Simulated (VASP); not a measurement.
# Co (C2/m) in VASP: single point with PBE

Aim: the single point of Co with PBE.

Everything below comes from runs of VASP 6.6.1. Logs are shortened: lines on timing, memory, paths and dates and some standing lists are left out, and cuts for length are marked.

## Step 1: The cell of the first run

The typed cell holds 4 atoms: a = 2.454 Å, b = 2.454 Å, c = 8.051 Å, α = 98.75°, β = 98.75°, γ = 59.98°.

## Step 2: Single point, PBE

Input file INCAR:

```
SYSTEM = Co
PREC = Accurate
ENCUT = 690
EDIFF = 1E-6
ISMEAR = 0
SIGMA = 0.1
LREAL = .FALSE.
LASPH = .TRUE.
NELM = 120
ALGO = Normal
ISIF = 2
LWAVE = .FALSE.
LCHARG = .FALSE.
GGA = PE
NBANDS = 42
GGA_COMPAT = .FALSE.
```

Input file KPOINTS:

```
Automatic mesh
0
G
  6 6 4
  0 0 0
```

Input file POSCAR:

```
Co
1.0
    2.1248718602     -1.2265718824     -0.0358487079
    2.1248718602      1.2265718824     -0.0358487079
   -1.2796610702      0.0000000000      7.9481841085
Co
4
Direct
   -0.1247532557     -0.1247532557      0.1247563973
    1.1247532557      1.1247532557      0.8752436027
    0.7082089347      0.7082089347      0.6255225273
    0.2917910653      0.2917910653      0.3744774727
```

Potentials or basis: VASP PAW PBE potentials, release 64 (Co_sv).

The run is started by

```bash
$ cat potpaw_PBE.64/Co_sv/POTCAR > POTCAR
$ mpirun -np 1 vasp_std > vasp.out
```

OUTCAR:

```text
SYSTEM = Co
   PREC = Accurate
   ENCUT = 690
   EDIFF = 1E-6
   ISMEAR = 0
   LREAL = .FALSE.
   LASPH = .TRUE.
   NELM = 120
   ISIF = 2
   GGA = PE

 ion  position               nearest neighbor table
   1  0.875  0.875  0.125-   2 2.43   2 2.43   2 2.43   4 2.43   4 2.43   4 2.43
   2  0.125  0.125  0.875-   1 2.43   1 2.43   1 2.43   3 2.43   3 2.43   3 2.43
   3  0.708  0.708  0.626-   2 2.43   2 2.43   2 2.43   4 2.44   4 2.44   4 2.44
   4  0.292  0.292  0.374-   1 2.43   1 2.43   1 2.43   3 2.44   3 2.44   3 2.44

  LATTYP: Found a base centered monoclinic cell.
 ALAT       =     4.2503484808
 B/A-ratio  =     0.5771629728
 C/A-ratio  =     1.8940889430
 COS(beta)  =    -0.1755849979

  Lattice vectors:

 A1 = (   2.1248718602,  -1.2265718824,  -0.0358487079)
 A2 = (   2.1248718602,   1.2265718824,  -0.0358487079)
 A3 = (  -1.2796610702,   0.0000000000,   7.9481841085)

Analysis of symmetry for initial positions (statically):
=====================================================================
 Subroutine PRICEL returns:
 Original cell was already a primitive cell.

 Routine SETGRP: Setting up the symmetry group for a
 base centered monoclinic supercell.

 Subroutine GETGRP returns: Found  4 space group operations
 (whereof  4 operations were pure point group operations)
 out of a pool of  4 trial point group operations.

The static configuration has the point symmetry C_2h.

Analysis of symmetry for dynamics (positions and initial velocities):
=====================================================================
 Subroutine PRICEL returns:
 Original cell was already a primitive cell.

 Routine SETGRP: Setting up the symmetry group for a
 base centered monoclinic supercell.

 Subroutine GETGRP returns: Found  4 space group operations
 (whereof  4 operations were pure point group operations)
 out of a pool of  4 trial point group operations.

The dynamic configuration has the point symmetry C_2h.

 Subroutine INISYM returns: Found  4 space group operations
 (whereof  4 operations are pure point group operations),
 and found     1 'primitive' translations

----------------------------------------------------------------------------------------

                                     Primitive cell

  volume of cell :      41.3183

[... 84 lines left out ...]
   ISTART =      0    job   : 0-new  1-cont  2-samecut
   ICHARG =      2    charge: 1-file 2-atom 10-const
   ISPIN  =      1    spin polarized calculation?
   LNONCOLLINEAR =      F non collinear calculations
   LSORBIT =      F    spin-orbit coupling
   LASPH  =      T    aspherical Exc in radial PAW
   ENCUT  =  690.0 eV  50.71 Ry    7.12 a.u.   5.26  5.26 17.24*2*pi/ulx,y,z
   NELM   =    120;   NELMIN=  2; NELMDL= -5     # of ELM steps
   EDIFF  = 0.1E-05   stopping-criterion for ELM
   LREAL  =      F    real-space projection
   EDIFFG = 0.1E-04   stopping-criterion for IOM
   NSW    =      0    number of steps for IOM
   IBRION =     -1    ionic relax: 0-MD 1-quasi-New 2-CG
   NFREE  =      0    steps in history (QN), initial steepest desc. (CG)
   ISIF   =      2    stress and relaxation
   ISYM   =      2    0-nonsym 1-usesym 2-fastsym
   POTIM  = 0.5000    time-step for ionic-motion
   TEBEG  =    0.0;   TEEND  =   0.0 temperature during run
   PSTRESS=    0.0 pullay stress
   NELECT =      68.0000    total number of electrons
   NUPDOWN=      -1.0000    fix difference up-down
   EMIN   =  10.00;   EMAX   =-10.00  energy-range for DOS
   EFERMI =   0.00;   METHOD = LEGACY
   ISMEAR =     0;   SIGMA  =   0.10  broadening in eV -4-tet -1-fermi 0-gaus
   EFERMI_NEDOS =   21; number of points for ismear=-14 and -15
   IALGO  =     38    algorithm
   IMIX   =      4    mixing-type and parameters
     AMIX     =   0.40;   BMIX     =  1.00
     AMIX_MAG =   1.60;   BMIX_MAG =  1.00
  volume/ion in A,a.u.               =      10.33        69.71
  Fermi-wavevector in a.u.,A,eV,Ry     =   1.932845  3.652547 50.829859  3.735889
  Thomas-Fermi vector in A             =   2.964506
   LORBIT       =      0    0 simple, 1 ext, 2 COOP (PROOUT), +10 PAW based schemes
   GGA     = PE    functional components
   LHFCALC =     F    Hartree Fock is set to
   AEXX    =    0.0000 exact exchange contribution
   IVDW    =     0    specifies the selected vdW correction
   LEPSILON=     F    determine dielectric tensor
   LRPA    =     F    only Hartree local field effects (RPA)
 non-spin polarized calculation
 Gauss-broadening in eV      SIGMA  =   0.10
  energy-cutoff  :      690.00
  volume of cell :       41.32
 maximum number of plane-waves:      1718
 NGX is ok and might be reduce to    24
   NGX = 11   NGY = 11   NGZ = 35

 number of electron      67.9999953 magnetization

 Free energy of the ion-electron system (eV)
  ---------------------------------------------------
  ext. energy  EPLUGINS =         0.00000000
  ---------------------------------------------------
  free energy    TOTEN  =       -27.61181091 eV

  energy without entropy =      -27.56146544  energy(sigma->0) =      -27.58663818

 E-fermi :  12.6920     XC(G=0): -14.2288

 val. band max:       12.6917077049   @ k =   0.3333   0.3333   0.5000
 cond. band min:      12.7010666314   @ k =   0.1667  -0.0000   0.0000
 fundamental gap:      0.0093589264
 Fermi energy:        12.6919966820

 k-point     1 :       0.0000    0.0000    0.0000
  band No.  band energies     occupation
      1     -82.4317      2.00000
      2     -82.3951      2.00000
      3     -82.3833      2.00000
      4     -82.3478      2.00000
      5     -45.9130      2.00000
      6     -45.7127      2.00000
[... 1069 lines left out ...]
     41      22.1681      0.00000
     42      26.2998      0.00000

 [... further k-points ...]
[... 5 lines left out ...]
  --------------------------------------------------------------------------------------
  -------------------------------------------------------------------------------------
  Total       -0.3292817     -0.3312789     -0.3181095      0.0000000      0.0000000     -0.0011213
  in kB      -12.7683805    -12.8458221    -12.3351602      0.0000000      0.0000000     -0.0434789
  external PRESSURE =     -12.6497876 kB  Pullay stress =       0.0000000 kB

 VOLUME and BASIS-vectors are now :
 -----------------------------------------------------------------------------
  energy-cutoff  :      690.00
  volume of cell :       41.32
      direct lattice vectors                 reciprocal lattice vectors
     2.124871860 -1.226571882 -0.035848708     0.235949201 -0.407640194  0.037987923
     2.124871860  1.226571882 -0.035848708     0.235949201  0.407640194  0.037987923
    -1.279661070  0.000000000  7.948184108     0.002128404  0.000000000  0.126157575

 POSITION                                       TOTAL-FORCE (eV/Angst)
 -----------------------------------------------------------------------------------
      3.55993      0.00000      0.92883        -0.000417      0.000000      0.003321
     -0.58985      0.00000      6.94765         0.000417      0.000000     -0.003321
      2.20925      0.00000      4.92099         0.000669      0.000000      0.002795
      0.76083      0.00000      2.95550        -0.000669      0.000000     -0.002795
 -----------------------------------------------------------------------------------
    total drift:                                0.000000     -0.000000      0.000000

  FREE ENERGIE OF THE ION-ELECTRON SYSTEM (eV)
  ---------------------------------------------------
  free  energy   TOTEN  =       -27.6118109134 eV

  energy  without entropy=      -27.5614654402  energy(sigma->0) =      -27.58663818
```

OSZICAR:

```text
N       E                     dE             d eps       ncg     rms          rms(c)
DAV:   1     0.181745414258E+04    0.18175E+04   -0.42330E+04  4778   0.600E+03
DAV:   2     0.317978090388E+03   -0.14995E+04   -0.14669E+04  5046   0.141E+03
DAV:   3    -0.655489356414E+01   -0.32453E+03   -0.31500E+03  5960   0.729E+02
DAV:   4    -0.316838840832E+02   -0.25129E+02   -0.24698E+02  6050   0.193E+02
DAV:   5    -0.330397339567E+02   -0.13558E+01   -0.13542E+01  6134   0.648E+01    0.240E+01
DAV:   6    -0.295999220061E+02    0.34398E+01   -0.58115E+01  5534   0.140E+02    0.257E+01
DAV:   7    -0.420635753448E+02   -0.12464E+02   -0.69410E+01  5064   0.123E+02    0.524E+01
DAV:   8    -0.280369305945E+02    0.14027E+02   -0.10066E+01  5304   0.653E+01    0.148E+01
DAV:   9    -0.283834596413E+02   -0.34653E+00   -0.11925E+01  6856   0.315E+01    0.177E+01
DAV:  10    -0.276621350445E+02    0.72132E+00   -0.16301E+00  6286   0.159E+01    0.447E+00
DAV:  11    -0.276160844593E+02    0.46051E-01   -0.40502E-01  7376   0.688E+00    0.160E+00
DAV:  12    -0.276120256849E+02    0.40588E-02   -0.38915E-02  5672   0.345E+00    0.286E-01
DAV:  13    -0.276122186350E+02   -0.19295E-03   -0.42149E-03  5900   0.134E+00    0.443E-01
DAV:  14    -0.276118204863E+02    0.39815E-03   -0.30321E-03  5296   0.113E+00    0.133E-01
DAV:  15    -0.276118235438E+02   -0.30575E-05   -0.53682E-04  6368   0.398E-01    0.432E-02
DAV:  16    -0.276118173705E+02    0.61733E-05   -0.31252E-05  6200   0.116E-01    0.433E-02
DAV:  17    -0.276118115946E+02    0.57759E-05   -0.16464E-05  3938   0.711E-02    0.101E-02
DAV:  18    -0.276118109134E+02    0.68119E-06   -0.18644E-06  2348   0.300E-02
   1 F= -.27611811E+02 E0= -.27586638E+02  d E =-.503455E-01
```

stdout:

```text
POSCAR found type information on POSCAR Co
 POSCAR found :  1 types and       4 ions
 scaLAPACK will be used
 LDA part: xc-table for (Slater+PW92), standard interpolation
 POSCAR, INCAR and KPOINTS ok, starting setup
 FFT: planning ... GRIDC
 FFT: planning ... GRID_SOFT
 FFT: planning ... GRID
 WAVECAR not read
 entering main loop
```

It took 88 s on 1 thread of Intel Xeon 6975P-C (Granite Rapids), shared host; peak memory 0.23 GiB.

Results:

| Item | Value |
| --- | --- |
| Free energy | -27.6118 eV |
| Pressure | -1.3 GPa |
| Largest force | 0.003 eV/Å |
| Band gap on the k mesh | zero (bands 34 and 35 overlap by 1.08 eV) |

Forces in eV/Å, atoms in the order of the input:
```
Co   0.000  0.000  0.003
Co   0.000  0.000 -0.003
Co   0.001  0.000  0.003
Co  -0.001  0.000 -0.003
```

Levels at points of the mesh, in eV from the Fermi level:
| k point | band 32 | band 33 | band 34 | band 35 | band 36 | band 37 | band 38 | band 39 |
| --- | --- | --- | --- | --- | --- | --- | --- | --- |
| (0.00, 0.00, 0.00) | -0.78 | -0.78 | -0.32 | -0.32 | -0.29 | -0.29 | -0.10 | 0.28 |
| (0.50, 0.00, 0.00) | 0.21 | 0.38 | 0.41 | 0.49 | 0.53 | 0.97 | 1.74 | 3.06 |
| (0.50, 0.50, 0.00) | 0.36 | 0.37 | 0.45 | 0.47 | 0.57 | 1.43 | 2.54 | 2.73 |
| (0.00, 0.00, 0.50) | -1.53 | -0.87 | -0.87 | -0.53 | -0.53 | 0.02 | 0.03 | 0.19 |
| (0.50, 0.00, 0.50) | 0.36 | 0.37 | 0.45 | 0.46 | 0.57 | 1.42 | 2.56 | 2.73 |
| (0.50, 0.50, 0.50) | 0.21 | 0.37 | 0.41 | 0.49 | 0.53 | 0.97 | 1.74 | 3.05 |

Caveat: the k points lie up to 0.49 Å⁻¹ apart, too coarse for converged energies and pressures of a metal; the run has no spin polarisation. Spin polarisation is off, so any magnetic state and its effect on volume and gap are missing.
